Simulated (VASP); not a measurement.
Runs of VASP 6.6.1 on CoO. The structure is that of space group F-43m (No. 216), or close to it. The cells are those of the table. 

```tsv
level	potentials or basis	spin	fixed moment (μB)	cell	k mesh	cutoff (eV)	smearing	second run	gap on the mesh (eV)	pressure (GPa)	moment (μB)
PBE	VASP PAW PBE potentials, release 64 (Co, O)	collinear, ferromagnetic start	-	a = 3.314 Å, angles 60.0°, 2 atoms	10 × 10 × 10	520	gaussian 0.024 eV	-	none	-12.3	2.98
PBE	VASP PAW PBE potentials, release 64 (Co, O)	collinear, ferromagnetic start	-	a = 3.314 Å, angles 60.0°, 2 atoms	10 × 10 × 10	520	gaussian 0.021 eV	-	none	-12.2	2.98
PBE	VASP PAW PBE potentials, release 64 (Co_sv, O)	collinear, ferromagnetic start	-	a = 3.314 Å, angles 60.0°, 2 atoms	10 × 10 × 10	600	gaussian 0.019 eV	valence_matched	none	-13.9	2.99
PBE	VASP PAW PBE potentials, release 64 (Co, O)	collinear, ferromagnetic start	-	a = 3.314 Å, angles 60.0°, 2 atoms	10 × 10 × 10	520	fermi-dirac 0.05 eV	-	none	-12.3	2.98
PBE	VASP PAW PBE potentials, release 64 (Co, O)	collinear, ferromagnetic start	-	a = 3.336 Å, angles 60.0°, 2 atoms	10 × 10 × 10	520	fermi-dirac 0.05 eV	-	none	-13.8	2.99
PBE	VASP PAW PBE potentials, release 64 (Co, O)	collinear, ferromagnetic start	-	a = 3.314 Å, angles 60.0°, 2 atoms	10 × 10 × 10	520	gaussian 0.014 eV	-	none	-12.2	2.98
PBE	VASP PAW PBE potentials, release 64 (Co, O)	collinear, ferromagnetic start	-	a = 3.314 Å, angles 60.0°, 2 atoms	10 × 10 × 10	520	gaussian 0.019 eV	-	none	-12.2	2.98
PBE	VASP PAW PBE potentials, release 64 (Co, O)	collinear, ferromagnetic start	-	a = 3.247 Å, angles 60.0°, 2 atoms	10 × 10 × 10	520	fermi-dirac 0.05 eV	-	none	-6.8	2.90
PBE	VASP PAW PBE potentials, release 64 (Co_sv, O)	collinear, ferromagnetic start	-	a = 3.314 Å, angles 60.0°, 2 atoms	10 × 10 × 10	600	gaussian 0.014 eV	valence_matched	none	-13.9	2.99
PBE	VASP PAW PBE potentials, release 64 (Co, O)	collinear, ferromagnetic start	-	a = 3.379 Å, angles 60.0°, 2 atoms	10 × 10 × 10	520	fermi-dirac 0.05 eV	-	-	(a)	3.00
PBE	VASP PAW PBE potentials, release 64 (Co, O)	collinear, ferromagnetic start	-	a = 3.292 Å, angles 60.0°, 2 atoms	10 × 10 × 10	520	fermi-dirac 0.05 eV	-	none	-10.7	(b)
PBEsol	VASP PAW PBE potentials, release 64 (Co, O)	collinear, zero start	0.0	a = 3.314 Å, angles 60.0°, 2 atoms	7 × 7 × 7	600	gaussian 0.05 eV	-	-	-30.7	0.00
```

Alike in all rows: task single point.

Estimate the missing entries.

(a) -16.2; (b) 2.96.

Caveats: a cell with one magnetic atom can't hold antiferromagnetic order, which such compounds often take (some runs); semilocal functionals often make such compounds metallic where correlation or magnetic order opens a gap, which also shifts bond lengths (some runs); the PAW data sets were made with another functional, which shifts forces and pressure a little (some runs); the total moment is fixed, so each spin has its own Fermi level (some runs).

A gap of «none» marks levels without a gap at the run's occupations.

The runs don't all hold the same shells in valence.

Wall time of the runs with 2 atoms in the input: PBE single point (11 runs), 17 s to 2.3 min each; PBEsol single point, 48 s. They ran on one MPI rank of various AMD EPYC and Intel Xeon processors. Launch command: `mpirun -np 1 vasp_std > vasp.out`. Each time covers all that its run computed. The hosts were shared with other jobs.
